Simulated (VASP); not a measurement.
Write the native input for VASP 6.6.1 that does the following.

```
Task                   : single point
Functional             : PBE
Potentials or basis    : VASP PAW PBE potentials, release 64 (Ca_sv, Al, O)
Cutoff                 : 520 eV
k mesh                 : 6 × 6 × 4
Occupations            : gaussian, width 0.1 eV
Spin                   : collinear spin, ferromagnetic start
Starting moments       : [0.0, 0.0, 1.0, 1.0, 1.0, 1.0] μB
Dipole correction      : no
Further INCAR settings : ALGO = Normal; EDIFF = 1e-07; NBANDS = 32
```

The structure of CaAlO4 lies in POSCAR:

```
CaAlO4
1.0
    3.6300388694      0.0000000000      0.0000000000
    0.0000000000      3.6300388694      0.0000000000
    0.0000000000      0.0000000000      5.0746236727
Ca Al O
1 1 4
Direct
    0.5000000000      0.5000000000      0.5000000000
    0.0000000000      0.0000000000      0.0000000000
    0.5000000000      0.0000000000      0.7977182757
    0.0000000000      0.5000000000      0.2022817243
    0.5000000000      0.0000000000      0.2022817243
    0.0000000000      0.5000000000      0.7977182757
```

The cell was generated, and may not be a known phase.

These files were run (other wordings do the same):

INCAR

```
PREC     = Accurate       # precision mode
ENCUT    = 520            # plane-wave cutoff, eV
EDIFF    = 1E-7           # SCF threshold, eV
ISMEAR   = 0              # smearing method
SIGMA    = 0.1            # smearing width, eV
LREAL    = F              # projectors in reciprocal space
LASPH    = T              # aspherical terms in the spheres
NELM     = 150            # most SCF steps
ALGO     = Normal         # electronic algorithm
ISIF     = 2              # what is computed and relaxed
LWAVE    = F              # write WAVECAR
LCHARG   = F              # write CHGCAR
ISPIN    = 2              # spin polarisation
MAGMOM   = 0 0 1 1 1 1    # initial moments
LORBIT   = 11             # projections on sites
GGA      = PE             # functional
NBANDS   = 32             # bands
```

KPOINTS

```
regular mesh
0
Gamma
  6 6 4
```

Potentials or basis: VASP PAW PBE potentials, release 64 (Ca_sv, Al, O).

Command:

```sh
$ cat potpaw_PBE.64/Ca_sv/POTCAR potpaw_PBE.64/Al/POTCAR potpaw_PBE.64/O/POTCAR > POTCAR
$ mpirun -np 1 vasp_std > vasp.out
```

It gave:

The pressure is 0.2 GPa and the largest force is 0.030 eV/Å. The band gap on the k mesh is zero (filled and empty bands overlap). The net moment is 2.99 μB per cell and the site moments are Ca +0.04; Al -0.03; O +0.64 μB. The valence electrons inside the program's atomic spheres are Ca 8.22; Al 0.56; O 4.92.

Wall time 110 s on 1 thread of AMD EPYC 9R14 (Zen 4), with other jobs on the host, peak memory 0.23 GiB.
